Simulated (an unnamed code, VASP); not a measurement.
Ti2TeS: VASP beside the unnamed code

INCAR

```
PREC = Accurate
ENCUT = 520
EDIFF = 1E-7
ISMEAR = 0
SIGMA = 0.2
LREAL = F
LASPH = T
NELM = 60
ALGO = Normal
ISIF = 2
LWAVE = F
LCHARG = F
GGA = PE
NBANDS = 46
```

KPOINTS

```
Automatic mesh
0
Gamma
  6 4 4
```

The input POSCAR:

```
Ti2TeS
1.0
    3.4460475401      0.0000000000      0.0000000000
    0.0000000000      5.9687294248      0.0000000000
    0.0000000000      0.0000000000      6.9695884967
Ti Te S
4 2 2
Direct
    1.0000000000      0.0000000000      0.7187792552
    0.5000000000      0.5000000000      0.7187792552
    1.0000000000      0.0000000000      0.2812207448
    0.5000000000      0.5000000000      0.2812207448
    1.0000000000      0.3333333333      0.0000000000
    0.5000000000      0.8333333333      0.0000000000
    0.5000000000      0.1666666667      0.5000000000
    1.0000000000      0.6666666667      0.5000000000
```

Input for the unnamed code:

```yaml
crystal:
  lattice:
    - [3.4460475401, 0.0, 0.0]
    - [0.0, 5.9687294248, 0.0]
    - [0.0, 0.0, 6.9695884967]
  atoms:
    - { symbol: Ti, position: [1.0, 0.0, 0.7187792552] }
    - { symbol: Ti, position: [0.5, 0.5, 0.7187792552] }
    - { symbol: Ti, position: [1.0, 0.0, 0.2812207448] }
    - { symbol: Ti, position: [0.5, 0.5, 0.2812207448] }
    - { symbol: Te, position: [1.0, 0.3333333333, 0.0] }
    - { symbol: Te, position: [0.5, 0.8333333333, 0.0] }
    - { symbol: S, position: [0.5, 0.1666666667, 0.5] }
    - { symbol: S, position: [1.0, 0.6666666667, 0.5] }
basis:
  ecutwfc: 420
kpoints:
  mp_grid: { grid: [6, 4, 4] }
hamiltonian:
  xc: pbe
scf:
  occupations: { method: gaussian, width: 0.2 }
  lower_state_search: "off"
output:
  forces: true
  stress: true
  eigenvalues: true
```

Alike in both runs: task single point; functional PBE; k mesh 6 × 4 × 4; occupations gaussian, width 0.2 eV; no spin polarisation.

```csv
,VASP,unnamed code
version,VASP 6.6.1,unnamed code
potentials or method,"VASP PAW PBE potentials, release 64 (Ti_sv, Te, S), cutoff 520 eV","scalar-relativistic, plane waves, PAW"
valence electrons in the cell,72,92
```

```tsv
	VASP	unnamed code	unnamed code less VASP
gap on the k mesh at the Fermi level (eV)	none	none	-
pressure (GPa)	0.1	0.0	-0.03
traceless stress, the component that is largest in VASP (GPa)	-0.16	-0.19	-0.029
rms of the force components (eV/Å)	0.020	0.023	+0.0033
```

Atom by atom the forces differ by 0.003 eV/Å (rms over components). A gap of «none» marks a metal or a gap that the smearing closes. VASP's potentials hold 72 valence electrons a cell and the unnamed code's 92, so a difference there can come from the potentials and not from the codes.

Spin-orbit coupling is off throughout.

How long it took:

- unnamed code: 11 s of wall time on 1 thread of an Intel Xeon 6975P-C (Granite Rapids), started by `dft run input.yaml --threads 1 --pin off --max-ram 2560MiB --backend cpu --events-out ev --progress --plain --runs-dir out`.

Each run was timed once on a shared host, so it is rough. A run may also have computed things that aren't shown. The unnamed code was a development build. These times show the scale of the cost.
